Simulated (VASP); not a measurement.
# SnSe2 in VASP: single point with PBE

Aim: the single point of SnSe2 with PBE.

Program: VASP 6.6.1. These are calculated values, not measurements. Logs are shortened: lines on timing, memory, paths and dates and some standing lists are left out, and cuts for length are marked.

### 1 The cell of the first run

The cell holds a sheet with vacuum, 3 atoms: a = 3.824 Å, b = 3.824 Å, c = 19.201 Å, α = 90.00°, β = 90.00°, γ = 120.00°.

### 2 Single point, PBE

The input, INCAR:

```
ALGO = Normal
DIPOL = 0.5 0.5 0.500
EDIFF = 1E-6
ENCUT = 400
GGA = PE
GGA_COMPAT = F
IDIPOL = 3
ISIF = 2
ISMEAR = 0
LASPH = T
LCHARG = T
LDIPOL = T
LELF = T
LREAL = F
LVACPOTAV = T
LVHAR = T
LWAVE = F
NBANDS = 20
NELM = 120
NELMDL = -8
PREC = Accurate
SIGMA = 0.03
```

The input, KPOINTS:

```
k-points
0
Gamma
  12 12 1
```

The input, POSCAR:

```
SnSe2
1.0
    3.8238524756      0.0000000000      0.0000000000
   -1.9119262378      3.3115533842      0.0000000000
    0.0000000000      0.0000000000     19.2013310540
Se Sn
2 1
Direct
    0.3333333333      0.6666666667      0.4166377829
    0.6666666667      0.3333333333      0.5833622171
    0.0000000000      0.0000000000      0.5000000000
```

Potentials or basis: VASP PAW PBE potentials, release 64 (Se, Sn_d).

Run with:

```bash
cat potpaw_PBE.64/Se/POTCAR potpaw_PBE.64/Sn_d/POTCAR > POTCAR
mpirun -np 1 vasp_std > vasp.out
```

OUTCAR:

```text
EDIFF = 1E-6
   ENCUT = 400
   GGA = PE
   ISIF = 2
   ISMEAR = 0
   LASPH = T
   LREAL = F
   NELM = 120
   NELMDL = -8
   PREC = Accurate

 ion  position               nearest neighbor table
   1  0.333  0.667  0.417-   3 2.73   3 2.73   3 2.73
   2  0.667  0.333  0.583-   3 2.73   3 2.73   3 2.73
   3  0.000  0.000  0.500-   1 2.73   2 2.73   2 2.73   1 2.73   2 2.73   1 2.73

  LATTYP: Found a hexagonal cell.
 ALAT       =     3.8238524756
 C/A-ratio  =     5.0214623018

  Lattice vectors:

 A1 = (   3.8238524756,   0.0000000000,   0.0000000000)
 A2 = (  -1.9119262378,   3.3115533842,   0.0000000000)
 A3 = (   0.0000000000,   0.0000000000,  19.2013310540)

Analysis of symmetry for initial positions (statically):
=====================================================================
 Subroutine PRICEL returns:
 Original cell was already a primitive cell.

 Routine SETGRP: Setting up the symmetry group for a
 hexagonal supercell.

 Subroutine GETGRP returns: Found 12 space group operations
 (whereof 12 operations were pure point group operations)
 out of a pool of 24 trial point group operations.

The static configuration has the point symmetry D_3d.

Analysis of symmetry for dynamics (positions and initial velocities):
=====================================================================
 Subroutine PRICEL returns:
 Original cell was already a primitive cell.

 Routine SETGRP: Setting up the symmetry group for a
 hexagonal supercell.

 Subroutine GETGRP returns: Found 12 space group operations
 (whereof 12 operations were pure point group operations)
 out of a pool of 24 trial point group operations.

The dynamic configuration has the point symmetry D_3d.

 Subroutine INISYM returns: Found 12 space group operations
 (whereof 12 operations are pure point group operations),
 and found     1 'primitive' translations

----------------------------------------------------------------------------------------

                                     Primitive cell

  volume of cell :     243.1444

  direct lattice vectors                    reciprocal lattice vectors
     3.823852476  0.000000000  0.000000000     0.261516365  0.150986544  0.000000000
    -1.911926238  3.311553384  0.000000000     0.000000000  0.301973088  0.000000000
     0.000000000  0.000000000 19.201331054     0.000000000  0.000000000  0.052079723

  length of vectors
     3.823852476  3.823852476 19.201331054     0.301973088  0.301973088  0.052079723

  position of ions in fractional coordinates (direct lattice)
     0.333333333  0.666666667  0.416637783
     0.666666667  0.333333333  0.583362217
     0.000000000  0.000000000  0.500000000

  ion indices of the primitive-cell ions
   primitive index   ion index
                 1           1
                 2           2
                 3           3

----------------------------------------------------------------------------------------

 KPOINTS: k-points

Automatic generation of k-mesh.
 Grid dimensions read from file:
 generate k-points for:   12   12    1

 Generating k-lattice:

  Cartesian coordinates                     Fractional coordinates (reciprocal lattice)
     0.021793030  0.012582212  0.000000000     0.083333333  0.000000000  0.000000000
     0.000000000  0.025164424  0.000000000     0.000000000  0.083333333  0.000000000
     0.000000000  0.000000000  0.052079723     0.000000000  0.000000000  1.000000000

  Length of vectors
     0.025164424  0.025164424  0.052079723

  Shift w.r.t. Gamma in fractional coordinates (k-lattice)
     0.000000000  0.000000000  0.000000000

 Subroutine IBZKPT returns following result:
 ===========================================

 Found     19 irreducible k-points:

 Following reciprocal coordinates:
            Coordinates               Weight
  0.000000  0.000000  0.000000      1.000000
  0.083333 -0.000000  0.000000      6.000000
  0.166667  0.000000  0.000000      6.000000
  0.250000 -0.000000  0.000000      6.000000
  0.333333  0.000000  0.000000      6.000000
  0.416667  0.000000  0.000000      6.000000
[... 11 lines left out ...]
  0.333333  0.250000  0.000000     12.000000
  0.333333  0.333333  0.000000      2.000000
   k-points           NKPTS =     19   k-points in BZ     NKDIM =     19   number of bands    NBANDS=     20
   number of dos      NEDOS =    301   number of ions     NIONS =      3
   total plane-waves  NPLWV =  98784
   dimension x,y,z NGX =    28 NGY =   28 NGZ =  126
   dimension x,y,z NGXF=    56 NGYF=   56 NGZF=  252
   ions per type =               2   1
   NGX,Y,Z   is equivalent  to a cutoff of  12.17, 12.17, 10.91 a.u.
   NGXF,Y,Z  is equivalent  to a cutoff of  24.35, 24.35, 21.82 a.u.
 SYSTEM =  unknown system
   PREC   = accura    normal or accurate (medium, high low for compatibility)
   ISTART =      0    job   : 0-new  1-cont  2-samecut
   ICHARG =      2    charge: 1-file 2-atom 10-const
   ISPIN  =      1    spin polarized calculation?
   LNONCOLLINEAR =      F non collinear calculations
   LSORBIT =      F    spin-orbit coupling
   LASPH  =      T    aspherical Exc in radial PAW
   ENCUT  =  400.0 eV  29.40 Ry    5.42 a.u.   6.24  6.24 31.31*2*pi/ulx,y,z
   NELM   =    120;   NELMIN=  2; NELMDL= -8     # of ELM steps
   EDIFF  = 0.1E-05   stopping-criterion for ELM
   LREAL  =      F    real-space projection
   EDIFFG = 0.1E-04   stopping-criterion for IOM
   NSW    =      0    number of steps for IOM
   IBRION =     -1    ionic relax: 0-MD 1-quasi-New 2-CG
   NFREE  =      0    steps in history (QN), initial steepest desc. (CG)
   ISIF   =      2    stress and relaxation
   ISYM   =      2    0-nonsym 1-usesym 2-fastsym
   POTIM  = 0.5000    time-step for ionic-motion
   TEBEG  =    0.0;   TEEND  =   0.0 temperature during run
   PSTRESS=    0.0 pullay stress
   NELECT =      26.0000    total number of electrons
   NUPDOWN=      -1.0000    fix difference up-down
   EMIN   =  10.00;   EMAX   =-10.00  energy-range for DOS
   EFERMI =   0.00;   METHOD = LEGACY
   ISMEAR =     0;   SIGMA  =   0.03  broadening in eV -4-tet -1-fermi 0-gaus
   EFERMI_NEDOS =   21; number of points for ismear=-14 and -15
   IALGO  =     38    algorithm
   IMIX   =      4    mixing-type and parameters
     AMIX     =   0.40;   BMIX     =  1.00
     AMIX_MAG =   1.60;   BMIX_MAG =  1.00
  volume/ion in A,a.u.               =      81.05       546.94
  Fermi-wavevector in a.u.,A,eV,Ry     =   0.777042  1.468397  8.215121  0.603794
  Thomas-Fermi vector in A             =   1.879646
   LORBIT       =      0    0 simple, 1 ext, 2 COOP (PROOUT), +10 PAW based schemes
   GGA     = PE    functional components
   LHFCALC =     F    Hartree Fock is set to
   AEXX    =    0.0000 exact exchange contribution
   IVDW    =     0    specifies the selected vdW correction
   LEPSILON=     F    determine dielectric tensor
   LRPA    =     F    only Hartree local field effects (RPA)
 non-spin polarized calculation
 Gauss-broadening in eV      SIGMA  =   0.03
  energy-cutoff  :      400.00
  volume of cell :      243.14
 maximum number of plane-waves:      4467
 NGX is ok and might be reduce to    28

 dipolmoment           0.000000      0.000000      0.000000 electrons x Angstroem

 number of electron      26.0000016 magnetization

 dipolmoment           0.000000      0.000000     -0.000000 electrons x Angstroem

 Free energy of the ion-electron system (eV)
  ---------------------------------------------------
  ext. energy  EPLUGINS =         0.00000000
  ---------------------------------------------------
  free energy    TOTEN  =       -11.85419908 eV

  energy without entropy =      -11.85419908  energy(sigma->0) =      -11.85419908

 E-fermi :  -2.6184     XC(G=0):  -3.5713

 val. band max:       -2.7788452981   @ k =   0.0833  -0.0000   0.0000
 cond. band min:      -2.0041850512   @ k =   0.5000  -0.0000   0.0000
 fundamental gap:      0.7746602469
 Fermi energy:        -2.6184206863

 k-point     1 :       0.0000    0.0000    0.0000
  band No.  band energies     occupation
      1     -23.9367      2.00000
      2     -23.9367      2.00000
      3     -23.8972      2.00000
      4     -23.8878      2.00000
      5     -23.8878      2.00000
      6     -16.2823      2.00000
[... 12 lines left out ...]
     19       2.8836      0.00000
     20       3.7465      0.00000

 k-point     2 :       0.0833   -0.0000    0.0000
  band No.  band energies     occupation
      1     -23.9391      2.00000
      2     -23.9340      2.00000
      3     -23.8954      2.00000
      4     -23.8897      2.00000
      5     -23.8878      2.00000
      6     -16.2160      2.00000
[... 12 lines left out ...]
     19       2.9560      0.00000
     20       3.8870      0.00000

 k-point     3 :       0.1667    0.0000    0.0000
  band No.  band energies     occupation
      1     -23.9466      2.00000
      2     -23.9270      2.00000
      3     -23.8954      2.00000
      4     -23.8892      2.00000
      5     -23.8872      2.00000
      6     -16.0219      2.00000
[... 12 lines left out ...]
     19       3.3535      0.00000
     20       4.2201      0.00000

 k-point     4 :       0.2500   -0.0000    0.0000
  band No.  band energies     occupation
      1     -23.9581      2.00000
      2     -23.9193      2.00000
      3     -23.9013      2.00000
      4     -23.8846      2.00000
      5     -23.8812      2.00000
      6     -15.7172      2.00000
[... 12 lines left out ...]
     19       3.9014      0.00000
     20       4.1098      0.00000

 k-point     5 :       0.3333    0.0000    0.0000
  band No.  band energies     occupation
      1     -23.9705      2.00000
      2     -23.9144      2.00000
      3     -23.9067      2.00000
      4     -23.8792      2.00000
      5     -23.8730      2.00000
      6     -15.3401      2.00000
[... 12 lines left out ...]
     19       4.1035      0.00000
     20       4.5942      0.00000

 k-point     6 :       0.4167    0.0000    0.0000
  band No.  band energies     occupation
      1     -23.9799      2.00000
      2     -23.9126      2.00000
      3     -23.9103      2.00000
      4     -23.8735      2.00000
      5     -23.8668      2.00000
      6     -14.9685      2.00000
[... 12 lines left out ...]
     19       4.8210      0.00000
     20       5.3351      0.00000

 k-point     7 :       0.5000   -0.0000    0.0000
  band No.  band energies     occupation
      1     -23.9834      2.00000
      2     -23.9122      2.00000
      3     -23.9115      2.00000
      4     -23.8711      2.00000
      5     -23.8646      2.00000
      6     -14.7768      2.00000
[... 12 lines left out ...]
     19       5.7268      0.00000
     20       5.7934      0.00000
[... 162 lines left out ...]
 k-point    15 :       0.3333    0.1667    0.0000
  band No.  band energies     occupation
      1     -23.9697      2.00000
      2     -23.9234      2.00000
      3     -23.9040      2.00000
      4     -23.8803      2.00000
      5     -23.8657      2.00000
      6     -14.8395      2.00000
[... 12 lines left out ...]
     19       5.1006      0.00000
     20       5.5834      0.00000

 k-point    16 :       0.4167    0.1667    0.0000
  band No.  band energies     occupation
      1     -23.9717      2.00000
      2     -23.9238      2.00000
      3     -23.9047      2.00000
      4     -23.8772      2.00000
      5     -23.8656      2.00000
      6     -14.6571      2.00000
[... 12 lines left out ...]
     19       5.9332      0.00000
     20       5.9762      0.00000

 k-point    17 :       0.2500    0.2500    0.0000
  band No.  band energies     occupation
      1     -23.9631      2.00000
      2     -23.9292      2.00000
      3     -23.8996      2.00000
      4     -23.8856      2.00000
      5     -23.8658      2.00000
      6     -14.8572      2.00000
[... 12 lines left out ...]
     19       4.7117      0.00000
     20       5.1555      0.00000

 k-point    18 :       0.3333    0.2500    0.0000
  band No.  band energies     occupation
      1     -23.9606      2.00000
      2     -23.9348      2.00000
      3     -23.8976      2.00000
      4     -23.8838      2.00000
      5     -23.8664      2.00000
      6     -14.5869      2.00000
[... 12 lines left out ...]
     19       5.6756      0.00000
     20       5.7998      0.00000

 k-point    19 :       0.3333    0.3333    0.0000
  band No.  band energies     occupation
      1     -23.9480      2.00000
      2     -23.9480      2.00000
      3     -23.8899      2.00000
      4     -23.8899      2.00000
      5     -23.8673      2.00000
      6     -14.4088      2.00000
[... 12 lines left out ...]
     19       5.9484      0.00000
     20       5.9488      0.00000

------------------------ aborting loop because EDIFF is reached ----------------------------------------

  FORCE on cell =-STRESS in cart. coord.  units (eV):
  Direction    XX          YY          ZZ          XY          YZ          ZX
  --------------------------------------------------------------------------------------
  -------------------------------------------------------------------------------------
  Total        0.8175015      0.8175015      0.2795091      0.0000000      0.0000000      0.0000000
  in kB        5.3868506      5.3868506      1.8417996      0.0000000      0.0000000      0.0000000
  external PRESSURE =       4.2051670 kB  Pullay stress =       0.0000000 kB

 VOLUME and BASIS-vectors are now :
 -----------------------------------------------------------------------------
  energy-cutoff  :      400.00
  volume of cell :      243.14
      direct lattice vectors                 reciprocal lattice vectors
     3.823852476  0.000000000  0.000000000     0.261516365  0.150986544  0.000000000
    -1.911926238  3.311553384  0.000000000     0.000000000  0.301973088  0.000000000
     0.000000000  0.000000000 19.201331054     0.000000000  0.000000000  0.052079723

 POSITION                                       TOTAL-FORCE (eV/Angst)
 -----------------------------------------------------------------------------------
     -0.00000      2.20770      8.00000        -0.000000     -0.000000     -0.096046
      1.91193      1.10385     11.20133         0.000000      0.000000      0.096046
      0.00000      0.00000      9.60067         0.000000      0.000000      0.000000
 -----------------------------------------------------------------------------------
    total drift:                               -0.000000     -0.000000     -0.000000

  FREE ENERGIE OF THE ION-ELECTRON SYSTEM (eV)
  ---------------------------------------------------
  free  energy   TOTEN  =       -11.8541990813 eV

  energy  without entropy=      -11.8541990813  energy(sigma->0) =      -11.85419908

 vacuum level on the upper side and lower side of the slab         3.193         3.193
```

It took 96 s on 1 thread of Intel Xeon 8481C, shared host; peak memory 0.31 GiB.

Results:

```yaml
Free_energy: -11.8542 eV
Largest_force: 0.096 eV/Å
Band_gap_on_the_k_mesh: 0.77 eV (least direct gap 1.11 eV)
```

Forces on the atoms (eV/Å):
```
Se   0.000  0.000 -0.096
Se   0.000  0.000  0.096
Sn   0.000  0.000  0.000
```

Caveat: semilocal functionals underestimate gaps, and a narrow one can read as zero; spin-orbit coupling is left out, which moves the levels of the heavy elements.
